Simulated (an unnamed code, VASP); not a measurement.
**Y: VASP beside the unnamed code**

```xyz
1
Lattice="0.0000 2.5313 2.5313 2.5313 0.0000 2.5313 2.5313 2.5313 0.0000" Properties=species:S:1:pos:R:3 pbc="T T T"
Y     0.0000    0.0000    0.0000
```

Alike in both runs: functional PBE; k mesh 14 × 14 × 14; occupations gaussian, width 0.1 eV; no spin polarisation.

The unnamed code relaxed the structure, and its values are those at the end. VASP's run is a single point on that final structure, the one shown.

```csv
,VASP,unnamed code
version,VASP 6.6.1,unnamed code
potentials or method,"VASP PAW PBE potentials, release 64 (Y_sv)","scalar-relativistic, plane waves, PAW"
plane-wave cutoff (eV),520,420
valence electrons in the cell,11,11
```

```csv
,VASP,unnamed code,unnamed code less VASP
gap on the k mesh at the Fermi level (eV),none,none,-
pressure (GPa),-0.1,0.0,+0.14
```

A gap of «none» marks a metal or a gap that the smearing closes.

Run times:

- unnamed code: 6.5 s of wall time on 1 thread of an Intel Xeon Platinum 8375C (Ice Lake), started by `dft run input.yaml --threads 1 --pin off --max-ram 2560MiB --backend cpu --events-out ev --progress --plain --runs-dir out`.

Each run was timed once on a host shared with other jobs, which can slow it. The unnamed code's time covers its whole relaxation, of 3 steps. The unnamed code was a development build.
